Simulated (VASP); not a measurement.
Wanted: the native input for a VASP 6.6.1 run.

| Quantity | Value |
| --- | --- |
| Task | relaxation of the atoms |
| Functional | PBE |
| Potentials or basis | VASP PAW PBE potentials, release 64 (Ge_d, S) |
| Cutoff | 520 eV |
| k mesh | 7 × 7 × 1 |
| Occupations | gaussian, width 0.1 eV |
| Spin | no spin polarisation |
| Dipole correction | yes |
| Atoms held fixed (from 0) | [0, 1, 2, 3] |
| Further INCAR settings | ALGO = Normal; EDIFF = 1e-06; IBRION = 2; EDIFFG = -0.025; NSW = 36 |
| Atoms held along some axes (from 0) | atom 4 along a and b |

The structure of Ge4S lies in POSCAR:

```
Ge4S
1.0
    4.0740542171      0.0000000000      0.0000000000
    0.0000000000      4.0740542171      0.0000000000
    0.0000000000      0.0000000000     19.8557569412
Ge S
4 1
Selective dynamics
Direct
    0.0000000000      0.5000000000      0.2014529092  F F F
    0.0000000000      0.0000000000      0.2739958843  F F F
    0.5000000000      0.0000000000      0.3493666172  F F F
    0.5000000000      0.5000000000      0.4208228861  F F F
    0.7500000000      0.5000000000      0.5122452289  F F T
```

These files were run (other wordings do the same):

INCAR

```
  PREC = Accurate
  ENCUT = 520
  EDIFF = 1E-6
  ISMEAR = 0
  SIGMA = 0.1
  LREAL = F
  LASPH = T
  NELM = 60
  ALGO = Normal
  ISIF = 2
  LWAVE = F
  LCHARG = F
  LDIPOL = T
  IDIPOL = 3
  DIPOL = 0.5 0.5 0.352
  GGA = PE
  IBRION = 2
  NSW = 36
  EDIFFG = -0.025
```

KPOINTS

```
Automatic mesh
0
Gamma
  7 7 1
```

Potentials or basis: VASP PAW PBE potentials, release 64 (Ge_d, S).

Run with:

```bash
$ cat potpaw_PBE.64/Ge_d/POTCAR potpaw_PBE.64/S/POTCAR > POTCAR
$ mpirun -np 1 vasp_std > vasp.out
```

Results of the run:

```
Energy gained by relaxing : 0.3 meV/atom
Ionic steps               : 3
Band gap on the k mesh    : zero (bands 31 and 32 overlap by 0.43 eV)
```

Wall time 12 min on 1 thread of AMD EPYC (Zen 3) (shared host), peak memory 0.44 GiB.
